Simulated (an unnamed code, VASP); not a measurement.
# NaInTe: VASP beside the unnamed code

```
Na In Te
1.0
     3.39915    0.00000    0.00000
     0.00000    4.85518    0.00000
     0.00000    0.00000    5.23617
Na In Te
1 1 1
Direct
  0.00000 0.00000 0.50000
  0.00000 0.50000 0.00000
  0.00000 0.50000 0.50000
```

Alike in both runs: task relaxation of cell and atoms; functional PBE; k mesh 6 × 4 × 4; occupations gaussian, width 0.1 eV; no spin polarisation.

```csv
,VASP,unnamed code
version,VASP 6.6.1,unnamed code
potentials or method,"VASP PAW PBE potentials, release 64 (Na_pv, In_d, Te), cutoff 600 eV","scalar-relativistic, plane waves, PAW"
valence electrons in the cell,26,38
```

The unnamed code gave:

```
gap on the k mesh at the Fermi level, each at its own relaxed structure (eV) : none
relaxed volume (Å³/atom)                                                     : 43.17
relaxed length of the cell vector where the two differ most in proportion (Å)              : 6.315
```

Q: Which values does VASP return?

A: gap on the k mesh at the Fermi level, each at its own relaxed structure (eV): none; relaxed volume (Å³/atom): 43.41; relaxed length of the cell vector where the two differ most in proportion (Å): 6.342.

A gap of «none» marks a metal or a gap that the smearing closes. VASP's potentials hold 26 valence electrons a cell and the unnamed code's 38, so a difference there can come from the potentials and not from the codes.

Neither program's run includes spin-orbit coupling. Noted on VASP's run: the volume moved by over 15 %.

How long it took:

- unnamed code: 42 s of wall time on 1 thread of an AMD EPYC 7R13 (Zen 3), started by `dft run input.yaml --threads 1 --pin off --max-ram 2560MiB --backend cpu --events-out ev --progress --plain --runs-dir out`.

Each time is that of a single run on a shared host, so it is rough. The unnamed code's time covers its whole relaxation, of 12 steps. The unnamed code was a development build.
